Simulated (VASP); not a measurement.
# BaZrO3 (P1) in VASP: single point with r2SCAN

Aim: the single point of BaZrO3 with r2SCAN.

Program: VASP 6.6.1. These are calculated values, not measurements. Logs are shortened: lines on timing, memory, paths and dates and some standing lists are left out, and cuts for length are marked.

**1. The cell of the first run**

The typed cell holds 5 atoms: a = 4.181 Å, b = 4.181 Å, c = 4.181 Å, α = 90.00°, β = 90.00°, γ = 90.00°.

**2. Single point, r2SCAN (atom 3 (O) moved by (-0.200, -0.200) A along [1 1 0] and z)**

Input file POSCAR:

```
BaZrO3
1.0
    4.1815000000      0.0000000000      0.0000000000
    0.0000000000      4.1815000000      0.0000000000
    0.0000000000      0.0000000000      4.1815000000
Ba Zr O
1 1 3
Direct
    0.5000000000      0.5000000000      0.5000000000
    0.0000000000      0.0000000000      0.0000000000
    0.4661792763     -0.0338207237     -0.0478297262
    0.0000000000      0.5000000000      0.0000000000
    0.0000000000      0.0000000000      0.5000000000
```

Input file INCAR.step1:

```
SYSTEM = BaZrO3
ALGO = Normal
EDIFF = 1E-4
ENCUT = 520
GGA = PE
ISMEAR = 0
LASPH = .True.
LCHARG = .False.
LREAL = .False.
LWAVE = .True.
NBANDS = 28
NELM = 100
PREC = Accurate
SIGMA = 0.05
```

Input file INCAR.step2:

```
SYSTEM = BaZrO3
ALGO = Normal
EDIFF = 1E-7
ENCUT = 520
ISIF = 2
ISMEAR = 0
ISTART = 1
LASPH = .True.
LCHARG = .False.
LMIXTAU = .True.
LREAL = .False.
LWAVE = .False.
METAGGA = R2SCAN
NBANDS = 28
NELM = 100
PREC = Accurate
SIGMA = 0.05
```

Input file KPOINTS:

```
k-points
0
Gamma
  6 6 6
  0 0 0
```

Potentials or basis: VASP PAW PBE potentials, release 64 (Ba_sv, Zr_sv, O).

The run is started by

```
$ cat potpaw_PBE.64/Ba_sv/POTCAR potpaw_PBE.64/Zr_sv/POTCAR potpaw_PBE.64/O/POTCAR > POTCAR
$ cp INCAR.step1 INCAR
$ mpirun -np 1 vasp_std > vasp.out
$ cp INCAR.step2 INCAR
$ mpirun -np 1 vasp_std > vasp.out
```

OUTCAR:

```text
SYSTEM = BaZrO3
   EDIFF = 1E-7
   ENCUT = 520
   ISIF = 2
   ISMEAR = 0
   ISTART = 1
   LASPH = .True.
   LREAL = .False.
   METAGGA = R2SCAN
   NELM = 100
   PREC = Accurate

 ion  position               nearest neighbor table
   1  0.500  0.500  0.500-   3 2.72   3 2.93   5 2.96   4 2.96   4 2.96   5 2.96   4 2.96   5 2.96
                             4 2.96   5 2.96   3 3.01   3 3.20   2 3.62   2 3.62   2 3.62   2 3.62
   2  0.000  0.000  0.000-   3 1.96   4 2.09   5 2.09   5 2.09   4 2.09   3 2.25   1 3.62   1 3.62
                             1 3.62   1 3.62   1 3.62   1 3.62   1 3.62   1 3.62
   3  0.466  0.966  0.952-   2 1.96   2 2.25   1 2.72   1 2.93   1 3.01   1 3.20
   4  0.000  0.500  0.000-   2 2.09   2 2.09   1 2.96   1 2.96   1 2.96   1 2.96
   5  0.000  0.000  0.500-   2 2.09   2 2.09   1 2.96   1 2.96   1 2.96   1 2.96

  LATTYP: Found a simple cubic cell.
 ALAT       =     4.1815000000

  Lattice vectors:

 A1 = (   4.1815000000,   0.0000000000,   0.0000000000)
 A2 = (   0.0000000000,   4.1815000000,   0.0000000000)
 A3 = (   0.0000000000,   0.0000000000,   4.1815000000)

Analysis of symmetry for initial positions (statically):
=====================================================================
 Subroutine PRICEL returns:
 Original cell was already a primitive cell.

 Routine SETGRP: Setting up the symmetry group for a
 simple cubic supercell.

 Subroutine GETGRP returns: Found  1 space group operations
 (whereof  1 operations were pure point group operations)
 out of a pool of 48 trial point group operations.

The static configuration has the point symmetry C_1 .

Analysis of symmetry for dynamics (positions and initial velocities):
=====================================================================
 Subroutine PRICEL returns:
 Original cell was already a primitive cell.

 Routine SETGRP: Setting up the symmetry group for a
 simple cubic supercell.

 Subroutine GETGRP returns: Found  1 space group operations
 (whereof  1 operations were pure point group operations)
 out of a pool of 48 trial point group operations.

The dynamic configuration has the point symmetry C_1 .

 Subroutine INISYM returns: Found  1 space group operations
 (whereof  1 operations are pure point group operations),
 and found     1 'primitive' translations

----------------------------------------------------------------------------------------

                                     Primitive cell

  volume of cell :      73.1133

  direct lattice vectors                    reciprocal lattice vectors
     4.181500000  0.000000000  0.000000000     0.239148631  0.000000000  0.000000000
     0.000000000  4.181500000  0.000000000     0.000000000  0.239148631  0.000000000
     0.000000000  0.000000000  4.181500000     0.000000000  0.000000000  0.239148631

  length of vectors
     4.181500000  4.181500000  4.181500000     0.239148631  0.239148631  0.239148631

  position of ions in fractional coordinates (direct lattice)
     0.500000000  0.500000000  0.500000000
     0.000000000  0.000000000  0.000000000
     0.466179276  0.966179276  0.952170274
     0.000000000  0.500000000  0.000000000
     0.000000000  0.000000000  0.500000000

  ion indices of the primitive-cell ions
   primitive index   ion index
                 1           1
                 2           2
                 3           3
                 4           4
                 5           5

----------------------------------------------------------------------------------------

 KPOINTS: k-points

Automatic generation of k-mesh.
 Grid dimensions read from file:
 generate k-points for:    6    6    6

 Generating k-lattice:

  Cartesian coordinates                     Fractional coordinates (reciprocal lattice)
     0.039858105  0.000000000  0.000000000     0.166666667  0.000000000  0.000000000
     0.000000000  0.039858105  0.000000000     0.000000000  0.166666667  0.000000000
     0.000000000  0.000000000  0.039858105     0.000000000  0.000000000  0.166666667

  Length of vectors
     0.039858105  0.039858105  0.039858105

  Shift w.r.t. Gamma in fractional coordinates (k-lattice)
     0.000000000  0.000000000  0.000000000

 Subroutine IBZKPT returns following result:
 ===========================================

 Found    112 irreducible k-points:

 Following reciprocal coordinates:
            Coordinates               Weight
  0.000000  0.000000  0.000000      1.000000
  0.166667  0.000000  0.000000      2.000000
  0.000000  0.166667  0.000000      2.000000
  0.000000  0.000000  0.166667      2.000000
  0.333333  0.000000  0.000000      2.000000
  0.000000  0.333333  0.000000      2.000000
[... 16 lines left out ...]
  0.000000 -0.333333  0.166667      2.000000
 -0.166667  0.000000  0.333333      2.000000
 [... further k-points ...]
   k-points           NKPTS =    112   k-points in BZ     NKDIM =    112   number of bands    NBANDS=     28
   number of dos      NEDOS =    301   number of ions     NIONS =      5
   total plane-waves  NPLWV =  32768
   dimension x,y,z NGX =    32 NGY =   32 NGZ =   32
   dimension x,y,z NGXF=    64 NGYF=   64 NGZF=   64
   ions per type =               1   1   3
   NGX,Y,Z   is equivalent  to a cutoff of  12.72, 12.72, 12.72 a.u.
   NGXF,Y,Z  is equivalent  to a cutoff of  25.44, 25.44, 25.44 a.u.
 SYSTEM =  BaZrO3
   PREC   = accura    normal or accurate (medium, high low for compatibility)
   ISTART =      1    job   : 0-new  1-cont  2-samecut
   ICHARG =      0    charge: 1-file 2-atom 10-const
   ISPIN  =      1    spin polarized calculation?
   LNONCOLLINEAR =      F non collinear calculations
   LSORBIT =      F    spin-orbit coupling
   LASPH  =      T    aspherical Exc in radial PAW
   ENCUT  =  520.0 eV  38.22 Ry    6.18 a.u.   7.77  7.77  7.77*2*pi/ulx,y,z
   NELM   =    100;   NELMIN=  2; NELMDL=  0     # of ELM steps
   EDIFF  = 0.1E-06   stopping-criterion for ELM
   LREAL  =      F    real-space projection
   EDIFFG = 0.1E-05   stopping-criterion for IOM
   NSW    =      0    number of steps for IOM
   IBRION =     -1    ionic relax: 0-MD 1-quasi-New 2-CG
   NFREE  =      0    steps in history (QN), initial steepest desc. (CG)
   ISIF   =      2    stress and relaxation
   ISYM   =      2    0-nonsym 1-usesym 2-fastsym
   POTIM  = 0.5000    time-step for ionic-motion
   TEBEG  =    0.0;   TEEND  =   0.0 temperature during run
   PSTRESS=    0.0 pullay stress
   NELECT =      40.0000    total number of electrons
   NUPDOWN=      -1.0000    fix difference up-down
   EMIN   =  10.00;   EMAX   =-10.00  energy-range for DOS
   EFERMI =   0.00;   METHOD = LEGACY
   ISMEAR =     0;   SIGMA  =   0.05  broadening in eV -4-tet -1-fermi 0-gaus
   EFERMI_NEDOS =   21; number of points for ismear=-14 and -15
   IALGO  =     38    algorithm
   IMIX   =      4    mixing-type and parameters
     AMIX     =   0.40;   BMIX     =  1.00
     AMIX_MAG =   1.60;   BMIX_MAG =  1.00
  volume/ion in A,a.u.               =      14.62        98.68
  Fermi-wavevector in a.u.,A,eV,Ry     =   1.338945  2.530239 24.392166  1.792774
  Thomas-Fermi vector in A             =   2.467376
   LORBIT       =      0    0 simple, 1 ext, 2 COOP (PROOUT), +10 PAW based schemes
   METAGGA = R2SCAN    functional components
   LHFCALC =     F    Hartree Fock is set to
   AEXX    =    0.0000 exact exchange contribution
   IVDW    =     0    specifies the selected vdW correction
   LEPSILON=     F    determine dielectric tensor
   LRPA    =     F    only Hartree local field effects (RPA)
 non-spin polarized calculation
 Gauss-broadening in eV      SIGMA  =   0.05
  energy-cutoff  :      520.00
  volume of cell :       73.11
 maximum number of plane-waves:      1984
   NGX = 15   NGY = 15   NGZ = 15

 number of electron      40.0000005 magnetization

 Free energy of the ion-electron system (eV)
  ---------------------------------------------------
  ext. energy  EPLUGINS =         0.00000000
  ---------------------------------------------------
  free energy    TOTEN  =       -84.85248687 eV

  energy without entropy =      -84.85248687  energy(sigma->0) =      -84.85248687

 E-fermi :   3.8258     XC(G=0): -11.4215

 val. band max:        3.5695370657   @ k =   0.5000   0.5000   0.5000
 cond. band min:       7.3197100267   @ k =   0.0000   0.0000   0.0000
 fundamental gap:      3.7501729611
 Fermi energy:         3.8257561898

 k-point     1 :       0.0000    0.0000    0.0000
  band No.  band energies     occupation
      1     -44.8877      2.00000
      2     -22.4782      2.00000
      3     -22.4031      2.00000
      4     -22.3365      2.00000
      5     -22.3303      2.00000
      6     -13.7957      2.00000
[... 20 lines left out ...]
     27      11.6350      0.00000
     28      11.7865      0.00000

 k-point     2 :       0.1667    0.0000    0.0000
  band No.  band energies     occupation
      1     -44.8867      2.00000
      2     -22.6121      2.00000
      3     -22.3386      2.00000
      4     -22.3345      2.00000
      5     -22.3125      2.00000
      6     -13.8024      2.00000
[... 20 lines left out ...]
     27      11.6362      0.00000
     28      12.3619      0.00000

 k-point     3 :       0.0000    0.1667    0.0000
  band No.  band energies     occupation
      1     -44.8867      2.00000
      2     -22.5432      2.00000
      3     -22.4526      2.00000
      4     -22.3299      2.00000
      5     -22.2787      2.00000
      6     -13.8073      2.00000
[... 20 lines left out ...]
     27      11.7435      0.00000
     28      12.4064      0.00000

 k-point     4 :       0.0000    0.0000    0.1667
  band No.  band energies     occupation
      1     -44.8867      2.00000
      2     -22.5448      2.00000
      3     -22.4490      2.00000
      4     -22.3336      2.00000
      5     -22.2770      2.00000
      6     -13.8061      2.00000
[... 20 lines left out ...]
     27      11.7264      0.00000
     28      12.4090      0.00000

 k-point     5 :       0.3333    0.0000    0.0000
  band No.  band energies     occupation
      1     -44.8847      2.00000
      2     -22.7791      2.00000
      3     -22.3314      2.00000
      4     -22.3285      2.00000
      5     -22.2515      2.00000
      6     -13.9046      2.00000
[... 20 lines left out ...]
     27      11.9356      0.00000
     28      12.2994      0.00000

 k-point     6 :       0.0000    0.3333    0.0000
  band No.  band energies     occupation
      1     -44.8847      2.00000
      2     -22.7020      2.00000
      3     -22.4525      2.00000
      4     -22.3261      2.00000
      5     -22.2285      2.00000
      6     -13.9196      2.00000
[... 463 lines left out ...]
      5     -22.2486      2.00000
      6     -13.7985      2.00000
[... 20 lines left out ...]
     27      12.2796      0.00000
     28      12.4163      0.00000

 k-point    22 :       0.0000    0.1667    0.3333
  band No.  band energies     occupation
      1     -44.8837      2.00000
      2     -22.6785      2.00000
      3     -22.4496      2.00000
      4     -22.4191      2.00000
      5     -22.2264      2.00000
      6     -13.8009      2.00000
[... 20 lines left out ...]
     27      12.0612      0.00000
     28      12.4524      0.00000

 k-point    23 :       0.0000   -0.3333    0.1667
  band No.  band energies     occupation
      1     -44.8837      2.00000
      2     -22.6758      2.00000
      3     -22.4620      2.00000
      4     -22.4065      2.00000
      5     -22.2298      2.00000
      6     -13.8023      2.00000
[... 20 lines left out ...]
     27      12.0570      0.00000
     28      12.5053      0.00000

 k-point    24 :      -0.1667    0.0000    0.3333
  band No.  band energies     occupation
      1     -44.8837      2.00000
      2     -22.6903      2.00000
      3     -22.5124      2.00000
      4     -22.3285      2.00000
      5     -22.2357      2.00000
      6     -13.8100      2.00000
[... 20 lines left out ...]
     27      12.1370      0.00000
     28      12.3654      0.00000

 [... further k-points ...]

------------------------ aborting loop because EDIFF is reached ----------------------------------------

  FORCE on cell =-STRESS in cart. coord.  units (eV):
  Direction    XX          YY          ZZ          XY          YZ          ZX
  --------------------------------------------------------------------------------------
  -------------------------------------------------------------------------------------
  Total        2.6057680      2.2404258      2.2782708      0.0303220      0.0501840      0.0518346
  in kB       57.1018309     49.0958577     49.9251789      0.6644660      1.0997137      1.1358847
  external PRESSURE =      52.0409558 kB  Pullay stress =       0.0000000 kB

 VOLUME and BASIS-vectors are now :
 -----------------------------------------------------------------------------
  energy-cutoff  :      520.00
  volume of cell :       73.11
      direct lattice vectors                 reciprocal lattice vectors
     4.181500000  0.000000000  0.000000000     0.239148631  0.000000000  0.000000000
     0.000000000  4.181500000  0.000000000     0.000000000  0.239148631  0.000000000
     0.000000000  0.000000000  4.181500000     0.000000000  0.000000000  0.239148631

 POSITION                                       TOTAL-FORCE (eV/Angst)
 -----------------------------------------------------------------------------------
      2.09075      2.09075      2.09075        -0.159559     -0.016275     -0.000252
      0.00000      0.00000      0.00000        -0.843834     -0.035475     -0.047236
      1.94933      4.04008      3.98150         1.996386      0.464221      0.643480
      0.00000      2.09075      0.00000        -0.489204     -0.495380      0.111643
      0.00000      0.00000      2.09075        -0.503789      0.082908     -0.707634
 -----------------------------------------------------------------------------------
    total drift:                                0.002045     -0.000286     -0.000208

  FREE ENERGIE OF THE ION-ELECTRON SYSTEM (eV)
  ---------------------------------------------------
  free  energy   TOTEN  =       -84.8524868678 eV

  energy  without entropy=      -84.8524868678  energy(sigma->0) =      -84.85248687
```

It took 7.4 min on 1 thread of Intel Xeon 8481C, shared host; peak memory 0.35 GiB.

Results:

```
Free energy            : -84.8525 eV
Pressure               : 5.2 GPa
Largest force          : 2.148 eV/Å
Band gap on the k mesh : 3.75 eV (least direct gap 4.02 eV)
```

Forces on the atoms (eV/Å):
```
Ba  -0.160 -0.016  0.000
Zr  -0.844 -0.035 -0.047
O    1.996  0.464  0.643
O   -0.489 -0.495  0.112
O   -0.504  0.083 -0.708
```

Stress tensor (GPa, compression positive):
```
5.71 0.07 0.11
0.07 4.91 0.11
0.11 0.11 4.99
```

Caveat: the cell differs from its parent crystal (atom 3 (O) moved by (-0.200, -0.200) A along [1 1 0] and z); the cell stands under pressure; the PAW data sets were made with another functional, which shifts forces and pressure a little; spin-orbit coupling is left out, which moves the levels of the heavy elements. A k mesh can miss the band edges.
